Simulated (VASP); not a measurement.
Here is a VASP 6.6.1 calculation.

The input POSCAR:

```
TiTe
1.0
    0.0000000000      3.3105989600      3.3105989600
    3.3105989600      0.0000000000      3.3105989600
    3.3105989600      3.3105989600      0.0000000000
Ti Te
1 1
Direct
    0.0000000000      0.0000000000      0.0000000000
    0.2500000000      0.2500000000      0.2500000000
```

The input INCAR.step1:

```
PREC     = Accurate       # precision mode
ENCUT    = 550            # plane-wave cutoff, eV
ISMEAR   = -1             # smearing method
SIGMA    = 0.05           # smearing width, eV
LREAL    = F              # projectors in reciprocal space
LASPH    = T              # aspherical terms in the spheres
NELM     = 200            # most SCF steps
LMAXMIX  = 4              # l up to which the mixer works
LDAU     = T              # DFT+U
LDAUTYPE = 2            
LDAUL    = 2 -1           # shell
LDAUU    = 2 0            # U, eV
LDAUJ    = 0 0          
NBANDS   = 16             # bands
GGA      = PE             # functional
ALGO     = Normal         # electronic algorithm
EDIFF    = 1E-5           # SCF threshold, eV
LWAVE    = T              # write WAVECAR
LCHARG   = F              # write CHGCAR
GGA_COMPAT= F
```

File INCAR.step2:

```
PREC     = Accurate       # precision mode
ENCUT    = 550            # plane-wave cutoff, eV
EDIFF    = 1E-6           # SCF threshold, eV
ISMEAR   = -1             # smearing method
SIGMA    = 0.05           # smearing width, eV
LREAL    = F              # projectors in reciprocal space
LASPH    = T              # aspherical terms in the spheres
NELM     = 200            # most SCF steps
ALGO     = Normal         # electronic algorithm
ISIF     = 2              # what is computed and relaxed
LWAVE    = F              # write WAVECAR
LCHARG   = F              # write CHGCAR
LMAXMIX  = 4              # l up to which the mixer works
LDAU     = T              # DFT+U
LDAUTYPE = 2            
LDAUL    = 2 -1           # shell
LDAUU    = 2 0            # U, eV
LDAUJ    = 0 0          
LDAUPRINT= 1            
METAGGA  = R2SCAN         # meta-GGA
LMIXTAU  = T            
NBANDS   = 16             # bands
ISTART   = 1            
GGA_COMPAT= F
```

KPOINTS

```
regular mesh
0
Gamma
  7 7 7
```

Potentials or basis: VASP PAW PBE potentials, release 64 (Ti_sv, Te).

Command:

```sh
$ cat potpaw_PBE.64/Ti_sv/POTCAR potpaw_PBE.64/Te/POTCAR > POTCAR
$ cp INCAR.step1 INCAR
$ mpirun -np 1 vasp_std > vasp.out
$ cp INCAR.step2 INCAR
$ mpirun -np 1 vasp_std > vasp.out
```

Problem. Predict the band gap on the k mesh.

Solution. Zero (bands 9 and 10 overlap by 0.45 eV).

Problem. Estimate the pressure.

Solution. -6.6 GPa.

Eigenvalues of the final occupation matrices:
```csv
site,spin,trace,eigenvalues
site 1 d,1,0.91,0.08 0.08 0.25 0.25 0.25
site 1 d,2,0.91,0.08 0.08 0.25 0.25 0.25
```

Caveat: the cell stands under tension; the PAW data sets were made with another functional, which shifts forces and pressure a little; spin-orbit coupling is left out, which moves the levels of the heavy elements; U without spin polarisation on a metal has little footing; the U is typed as a test and isn't derived for this compound.

Time and hardware: the r2SCAN+U single point behind this (2 atoms in its input) took 2.1 min of wall time on one MPI rank of Intel Xeon 8481C. The host was shared with other jobs, which can slow a run.
